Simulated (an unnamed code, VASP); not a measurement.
**MoS2 in VASP and in the unnamed code**

```xyz
3
Lattice="1.5965 0.9218 6.0769 -1.5965 0.9218 6.0769 0.0000 -1.8435 6.0769" Properties=species:S:1:pos:R:3 pbc="T T T"
Mo    0.0000    0.0000    0.0000
S     0.0000    0.0000   13.7201
S     0.0000    0.0000    4.5107
```

Alike in both runs: task single point; functional PBEsol; k mesh 6 × 6 × 6; occupations fermi-dirac, width 0.001 eV; no spin polarisation.

```csv
,VASP,unnamed code
version,VASP 6.6.1,unnamed code
potentials or method,"VASP PAW PBE potentials, release 64 (Mo_sv, S)",plane waves
plane-wave cutoff (eV),500,420
valence electrons in the cell,26,26
```

VASP gave:

* pressure (GPa): -2.8
* traceless stress, the component that is largest in VASP (GPa): 1.73
* rms of the force components (eV/Å): 0.044

Q: Which values does the unnamed code return?

A: Pressure (GPa): -2.8; traceless stress, the component that is largest in VASP (GPa): 1.75; rms of the force components (eV/Å): 0.044.

VASP's potentials were made for PBE, not for PBEsol. Atom by atom the forces differ by 0.000 eV/Å (rms over components).

The k mesh is coarse, so the values compare programs but aren't converged.

Run times:

|  | VASP | unnamed code |
| --- | --- | --- |
| wall time | not given | 3 s |
| run on | 1 core | 4 threads |
| processor | Intel Xeon 8259CL | not recorded |
| launch command | `mpirun -np 1 vasp_std > vasp.out` | `dft run input.yaml --threads 4 --pin off --max-ram 3686MiB --backend cpu --events-out ev --progress --plain --runs-dir out` |

Each time is that of a single run on a host shared with other jobs, which can slow it. A time includes anything else that the run computed. The unnamed code was a development build.
